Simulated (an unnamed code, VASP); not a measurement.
## InSb: VASP beside the unnamed code

File INCAR:

```
PREC = Accurate
ENCUT = 520
EDIFF = 1E-6
ISMEAR = 0
SIGMA = 0.15
LREAL = False
LASPH = True
NELM = 60
ALGO = Normal
ISIF = 2
LWAVE = False
LCHARG = True
GGA = PE
LELF = True
LVHAR = True
NBANDS = 16
```

File KPOINTS:

```
Automatic mesh
0
Gamma
  20 10 20
```

Contents of POSCAR:

```
InSb
1.0
    2.9364731795      0.0000000000      0.0000000000
    0.0000000000      5.9221348778      0.0000000000
    0.0000000000      0.0000000000      2.9362114208
In Sb
1 1
Direct
    0.0000000000      0.0000000000      0.1245711321
    0.0000000000      0.5000000000      0.1254288679
```

Input for the unnamed code:

```yaml
crystal:
  lattice:
    - [2.9364731795, 0.0, 0.0]
    - [0.0, 5.9221348778, 0.0]
    - [0.0, 0.0, 2.9362114208]
  atoms:
    - { symbol: In, position: [0.0, 0.0, 0.1245711321] }
    - { symbol: Sb, position: [0.0, 0.5, 0.1254288679] }
basis:
  ecutwfc: 420
kpoints:
  mp_grid: { grid: [20, 10, 20] }
hamiltonian:
  xc: pbe
scf:
  occupations: { method: gaussian, width: 0.15 }
output:
  forces: true
  stress: true
  eigenvalues: true
```

Change from the starting cell: strain -0.050 along x and y, -0.050 along z, atoms carried along.

Alike in both runs: task single point; functional PBE; k mesh 20 × 10 × 20; occupations gaussian, width 0.15 eV; no spin polarisation.

|  | VASP | unnamed code |
| --- | --- | --- |
| version | VASP 6.6.1 | unnamed code |
| potentials or method | VASP PAW PBE potentials, release 64 (In_d, Sb), cutoff 520 eV | scalar-relativistic, plane waves, PAW |
| valence electrons in the cell | 18 | 28 |

|  | VASP | unnamed code | unnamed code less VASP |
| --- | --- | --- | --- |
| gap on the k mesh at the Fermi level (eV) | none | none | - |
| pressure (GPa) | 9.6 | 9.6 | -0.03 |
| traceless stress, the component that is largest in VASP (GPa) | -0.18 | -0.14 | +0.043 |

A gap of «none» marks a metal or a gap that the smearing closes. With one functional, cell and mesh, what is left measures potentials, basis and numerics. VASP's potentials hold 18 valence electrons a cell and the unnamed code's 28, so a difference there can come from the potentials and not from the codes.

Neither program's run includes spin-orbit coupling.

How long it took:

- unnamed code: 34 s of wall time on 2 threads of an Intel Xeon at 2.7 GHz, started by `dft run input.yaml --threads 2 --pin off --max-ram 5120MiB --backend cpu --events-out ev --progress --plain --runs-dir out`.

Each time is that of a single run on a host shared with other jobs, which can slow it. A run may also have computed things that aren't shown. The unnamed code was a development build.
